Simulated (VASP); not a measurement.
Runs of VASP 6.6.1 on InGaP2. The structure is that of space group P-4m2 (No. 115), or close to it. The cells are those of the table. 

```tsv
level	cell	cutoff (eV)	gap on the mesh (eV)	pressure (GPa)	largest force (eV/Å)
PBE	a = 4.123, b = 4.123, c = 5.873 Å, 4 atoms	500	0.40	-3.4	(a)
PBE	a = 3.962, b = 3.962, c = 5.642 Å, 4 atoms	500	1.12	4.7	0.07
r2SCAN	a = 3.923, b = 3.923, c = 5.596 Å, 4 atoms	550	1.67	5.4	0.06
r2SCAN	a = 4.044, b = 4.044, c = 5.769 Å, 4 atoms	550	1.17	-2.2	0.04
r2SCAN	a = 3.964, b = 3.964, c = 5.655 Å, 4 atoms	550	1.53	2.4	0.02
r2SCAN	a = 4.004, b = 4.004, c = 5.713 Å, 4 atoms	550	1.35	-0.1	0.01
PBE	a = 4.044, b = 4.044, c = 5.760 Å, 4 atoms	500	0.75	(b)	-
PBE	a = 4.004, b = 4.004, c = 5.713 Å, 4 atoms	500	0.92	2.0	0.01
PBE	a = 4.084, b = 4.084, c = 5.817 Å, 4 atoms	500	0.57	-1.9	0.03
PBE	a = 4.003, b = 4.003, c = 5.701 Å, 4 atoms	500	0.94	2.2	0.03
```

Alike in all rows: task single point; potentials or basis VASP PAW PBE potentials, release 64 (Ga_d, P, In_d); no spin polarisation; k mesh 6 × 6 × 4; smearing gaussian 0.01 eV.

Q: Estimate the missing entries.

A: (a) 0.05; (b) 0.0.

Caveats: spin-orbit coupling is left out, which moves the levels of the heavy elements; the PAW data sets were made with another functional, which shifts forces and pressure a little (some runs).

A k mesh can miss the band edges, and the runs leave out spin-orbit coupling on Ga, In.

Wall time of the runs with 4 atoms in the input: PBE single point (6 runs), 34 to 38 s each; r2SCAN single point (4 runs), 1.9 to 2.2 min each. They ran on one MPI rank of Intel Xeon 6975P-C (Granite Rapids). Launch command: `mpirun -np 1 vasp_std > vasp.out`. This isn't a like-for-like benchmark. The hosts were shared, so the times are rough.
